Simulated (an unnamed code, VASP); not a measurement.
# LuB2Pd2 in VASP and in the unnamed code

Contents of POSCAR:

```
LuB2Pd2
1.0
    0.0000000000      3.7601928100      0.0000000000
    3.7601928100      0.0000000000      0.0000000000
    1.8800964000      1.8800964000     -4.5289677300
Pd B Lu
2 2 1
Direct
    0.7500000000      0.2500000000      0.5000000000
    0.2500000000      0.7500000000      0.5000000000
    0.3750000000      0.3750000000      0.2500000000
    0.6250000000      0.6250000000      0.7500000000
    0.0000000000      0.0000000000      0.0000000000
```

Contents of INCAR.step1:

```
PREC = Accurate
ENCUT = 520
ISMEAR = -1
SIGMA = 0.0237
LREAL = F
LASPH = T
NELM = 100
NBANDS = 34
GGA = PE
ALGO = Normal
EDIFF = 1E-4
LWAVE = T
LCHARG = F
```

The input INCAR.step2:

```
PREC = Accurate
ENCUT = 520
EDIFF = 1E-6
ISMEAR = -1
SIGMA = 0.0237
LREAL = F
LASPH = T
NELM = 100
ALGO = Normal
ISIF = 2
LWAVE = F
LCHARG = F
METAGGA = R2SCAN
LMIXTAU = T
NBANDS = 34
ISTART = 1
```

File KPOINTS:

```
regular mesh
0
Gamma
  10 10 10
```

Input for the unnamed code:

```yaml
crystal:
  lattice:
    - [0.0, 3.76019281, 0.0]
    - [3.76019281, 0.0, 0.0]
    - [1.8800964, 1.8800964, -4.52896773]
  atoms:
    - { symbol: Pd, position: [0.75, 0.25, 0.5] }
    - { symbol: Pd, position: [0.25, 0.75, 0.5] }
    - { symbol: B, position: [0.375, 0.375, 0.25] }
    - { symbol: B, position: [0.625, 0.625, 0.75] }
    - { symbol: Lu, position: [0.0, 0.0, 0.0] }
  symmetry: { tolerance: 0.0003 }
kpoints:
  mp_grid: { grid: [10, 10, 10], shift: [0, 0, 0] }
  band_path:
    path:
      - [0.0, 0.0, 0.0]
      - [0.5, 0.5, 0.5]
      - [0.5, 0.5, 0.25]
      - [0.0, 0.5, 0.0]
      - [0.0, 0.0, 0.0]
      - [0.0, 0.0, -0.5]
      - [0.0, 0.41383482, -0.29308259]
      - [0.0, 0.58616518, 0.29308259]
      - [0.0, 0.0, 0.0]
      - [0.5, 0.5, 0.5]
      - [0.41383482, 0.58616518, 0.5]
    npoints: 6
magnetization:
  spin_polarized: false
scf:
  occupations: { method: fermi_dirac, width: 0.0237 }
  lower_state_search: "off"
  max_iter: 200
hamiltonian:
  pseudopotentials: { kind: paw }
  xc: r2scan
basis:
  ecutwfc: 500
  fft_grid_basis: typed
output:
  forces: true
  stress: true
  eigenvalues: true
  bader: true
  populations: true
  elf: true
  write_potential: true
  volumetric_format: npy
  dos:
    e_range: [-12, 8]
    de: 0.05
    projected: { site_lists: { B: [B], Lu: [Lu], Pd: [Pd] } }
checkpoint:
  read: saved_state
```

Alike in both runs: task single point; functional r2SCAN; k mesh 10 × 10 × 10; occupations fermi-dirac, width 0.0237 eV; no spin polarisation.

|  | VASP | unnamed code |
| --- | --- | --- |
| version | VASP 6.6.1 | unnamed code |
| potentials or method | VASP PAW PBE potentials, release 64 (Pd, B, Lu), cutoff 520 eV | PAW plane waves |
| valence electrons in the cell | 51 | 67 |

```tsv
	VASP	unnamed code	unnamed code less VASP
pressure (GPa)	9.4	8.7	-0.76
traceless stress, the component that is largest in VASP (GPa)	-0.57	-0.59	-0.016
rms of the force components (eV/Å)	0.780	0.773	-0.0064
```

VASP's potentials were made for PBE, not for r2SCAN. Atom by atom the forces differ by 0.006 eV/Å (rms over components). With one functional, cell and mesh, what is left measures potentials, basis and numerics. VASP's potentials hold 51 valence electrons a cell and the unnamed code's 67, so a difference there can come from the potentials and not from the codes.

Spin-orbit coupling is off throughout.
